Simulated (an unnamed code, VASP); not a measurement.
**As in VASP and in the unnamed code**

```
CELL_PARAMETERS angstrom
3.57162 0.00000 0.00000
-1.78581 3.09312 0.00000
0.00000 0.00000 20.29512
ATOMIC_POSITIONS crystal
As 0.33333 0.66667 0.22173
As 0.66667 0.33333 0.29059
As 0.66667 0.83333 0.45171
As 0.33333 0.16667 0.52057
```

Alike in both runs: task single point; functional PBE; dispersion D3(BJ); k mesh 9 × 9 × 1; occupations gaussian, width 0.05 eV; no spin polarisation.

|  | VASP | unnamed code |
| --- | --- | --- |
| version | VASP 6.6.1 | unnamed code |
| potentials or method | VASP PAW PBE potentials, release 64 (As_d) | scalar-relativistic, plane waves, PAW |
| plane-wave cutoff (eV) | 400 | 420 |
| valence electrons in the cell | 60 | 60 |

```tsv
	VASP	unnamed code	unnamed code less VASP
gap on the k mesh at the Fermi level (eV)	0.96	0.97	+0.010
least direct gap on the mesh (eV)	1.53	1.54	+0.011
rms of the force components (eV/Å)	0.023	0.018	-0.0056
```

Atom by atom the forces differ by 0.014 eV/Å (rms over components).

Time and hardware:

- unnamed code: 25 s of wall time on 1 thread of an Arm Neoverse V1, started by `dft run input.yaml --threads 1 --pin off --max-ram 3072MiB --backend cpu --events-out ev --progress --plain --runs-dir out`.

Each run was timed once on a shared host, so it is rough. A run may also have computed things that aren't shown. The unnamed code was a development build.
